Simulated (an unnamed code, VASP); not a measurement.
## One calculation of C, two programs

The input INCAR:

```
SYSTEM = C
  PREC = Accurate
  ENCUT = 600
  EDIFF = 1E-7
  ISMEAR = 0
  SIGMA = 0.1
  LREAL = .FALSE.
  LASPH = .TRUE.
  NELM = 120
  ALGO = Normal
  ISIF = 3
  LWAVE = .FALSE.
  LCHARG = .FALSE.
  GGA = PE
  IBRION = 2
  NSW = 100
  EDIFFG = -0.01
  GGA_COMPAT = .FALSE.
  NELMIN = 4
```

File KPOINTS:

```
Automatic mesh
0
G
  8 8 12
  0 0 0
```

Contents of POSCAR:

```
C
1.0
    5.4186062385      0.0000000000      0.0000000000
    0.0000000000      5.4186062385      0.0000000000
    0.0000000000      0.0000000000      3.3614195062
C
12
Direct
    0.3203775897      0.4505861898      0.9494612320
    0.6796224103      0.5494138102      0.9494612320
    0.4505861898      0.6796224103      0.0505387680
    0.5494138102      0.3203775897      0.0505387680
    0.8203775897      0.0494138102      0.4494612320
    0.1796224103      0.9505861898      0.4494612320
    0.9505861898      0.8203775897      0.5505387680
    0.0494138102      0.1796224103      0.5505387680
    0.5982707347      0.0982707347      0.2500000000
    0.4017292653      0.9017292653      0.2500000000
    0.0982707347      0.4017292653      0.7500000000
    0.9017292653      0.5982707347      0.7500000000
```

Input for the unnamed code:

```yaml
crystal:
  lattice:
    - [5.4186062385, 0.0, 0.0]
    - [0.0, 5.4186062385, 0.0]
    - [0.0, 0.0, 3.3614195062]
  atoms:
    - { symbol: C, position: [0.3203775897, 0.4505861898, 0.949461232] }
    - { symbol: C, position: [0.6796224103, 0.5494138102, 0.949461232] }
    - { symbol: C, position: [0.4505861898, 0.6796224103, 0.050538768] }
    - { symbol: C, position: [0.5494138102, 0.3203775897, 0.050538768] }
    - { symbol: C, position: [0.8203775897, 0.0494138102, 0.449461232] }
    - { symbol: C, position: [0.1796224103, 0.9505861898, 0.449461232] }
    - { symbol: C, position: [0.9505861898, 0.8203775897, 0.550538768] }
    - { symbol: C, position: [0.0494138102, 0.1796224103, 0.550538768] }
    - { symbol: C, position: [0.5982707347, 0.0982707347, 0.25] }
    - { symbol: C, position: [0.4017292653, 0.9017292653, 0.25] }
    - { symbol: C, position: [0.0982707347, 0.4017292653, 0.75] }
    - { symbol: C, position: [0.9017292653, 0.5982707347, 0.75] }
basis:
  ecutwfc: 420
kpoints:
  mp_grid: { grid: [8, 8, 12] }
hamiltonian:
  xc: pbe
scf:
  occupations: { method: gaussian, width: 0.1 }
output:
  forces: true
  stress: true
  eigenvalues: true
relax:
  adjacent_minimum: "off"
  f_tol: 0.01
  max_steps: 80
  cell: { stress_tol: 0.05 }
```

Alike in both runs: task relaxation of cell and atoms; functional PBE; k mesh 8 × 8 × 12; occupations gaussian, width 0.1 eV; no spin polarisation.

|  | VASP | unnamed code |
| --- | --- | --- |
| version | VASP 6.6.1 | unnamed code |
| potentials or method | VASP PAW PBE potentials, release 64 (C) | scalar-relativistic, plane waves, PAW |
| plane-wave cutoff (eV) | 600 | 420 |
| valence electrons in the cell | 48 | 48 |

The unnamed code gave:

* gap on the k mesh at the Fermi level, each at its own relaxed structure (eV): none
* relaxed volume (Å³/atom): 8.27
* relaxed length of the cell vector where the two differ most in proportion (Å): 3.389

**Question.** Which values does VASP return?

**Answer.** gap on the k mesh at the Fermi level, each at its own relaxed structure (eV): none; relaxed volume (Å³/atom): 8.25; relaxed length of the cell vector where the two differ most in proportion (Å): 3.382.

A gap of «none» marks a metal or a gap that the smearing closes.

How long it took:

|  | unnamed code | VASP |
| --- | --- | --- |
| wall time | 225 s | not given |
| run on | 1 thread | 1 core |
| processor | Arm Neoverse V2 | Intel Xeon 6975P-C (Granite Rapids) |
| launch command | `dft run input.yaml --threads 1 --pin off --max-ram 2560MiB --backend cpu --events-out ev --progress --plain --runs-dir out` | `mpirun -np 1 vasp_std > vasp.out` |

Each run was timed once on a host shared with other jobs, which can slow it. The unnamed code's time covers its whole relaxation, of 7 steps. The unnamed code was a development build.
